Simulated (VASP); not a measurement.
Write the native input for VASP 6.6.1 that does the following.

| Property | Result |
| --- | --- |
| Task | single point |
| Functional | r2SCAN |
| Potentials or basis | VASP PAW PBE potentials, release 64 (Ni) |
| Cutoff | 520 eV |
| k mesh | 4 × 4 × 4 |
| Occupations | fermi-dirac, width 0.1 eV |
| Spin | no spin polarisation |
| Dipole correction | no |
| Further INCAR settings | ALGO = Normal; EDIFF = 1e-06; NBANDS = 11 |

The system is Ni.

```xyz
1
Lattice="0.0000 1.7331 1.7331 1.7331 0.0000 1.7331 1.7331 1.7331 0.0000" Properties=species:S:1:pos:R:3 pbc="T T T"
Ni    0.0000    0.0000    0.0000
```

These files were run (other wordings do the same):

POSCAR

```
Ni
1.0
    0.0000000000      1.7330608651      1.7330608651
    1.7330608651      0.0000000000      1.7330608651
    1.7330608651      1.7330608651      0.0000000000
Ni
1
Direct
    0.0000000000      0.0000000000      0.0000000000
```

INCAR.step1

```
SYSTEM = Ni
  ALGO = Normal
  EDIFF = 1E-4
  ENCUT = 520
  GGA = PE
  ISMEAR = -1
  LASPH = .TRUE.
  LCHARG = .FALSE.
  LREAL = .FALSE.
  LWAVE = .TRUE.
  NBANDS = 11
  NELM = 100
  PREC = Accurate
  SIGMA = 0.1
```

INCAR.step2

```
SYSTEM = Ni
  ALGO = Normal
  EDIFF = 1E-6
  ENCUT = 520
  ISIF = 2
  ISMEAR = -1
  ISTART = 1
  LASPH = .TRUE.
  LCHARG = .TRUE.
  LELF = .TRUE.
  LMIXTAU = .TRUE.
  LREAL = .FALSE.
  LVHAR = .TRUE.
  LWAVE = .FALSE.
  METAGGA = R2SCAN
  NBANDS = 11
  NELM = 100
  PREC = Accurate
  SIGMA = 0.1
```

KPOINTS

```
k-points
0
G
  4 4 4
  0 0 0
```

Potentials or basis: VASP PAW PBE potentials, release 64 (Ni).

Run with:

```bash
$ cat potpaw_PBE.64/Ni/POTCAR > POTCAR
$ cp INCAR.step1 INCAR
$ mpirun -np 1 vasp_std > vasp.out
$ cp INCAR.step2 INCAR
$ mpirun -np 1 vasp_std > vasp.out
```

It gave:

The pressure is -2.2 GPa and the band gap on the k mesh is zero (band 5 reaches 9.74 eV, above the bottom of band 6 at 8.66 eV).

Caveat: the k points lie up to 0.78 Å⁻¹ apart; the PAW data sets were made with another functional, which shifts forces and pressure a little; the run has no spin polarisation.

Run time: 5.5 s on 1 thread of Intel(R) Xeon(R) 6975P-C (Granite Rapids), with other jobs on the host, peak memory 0.11 GiB.
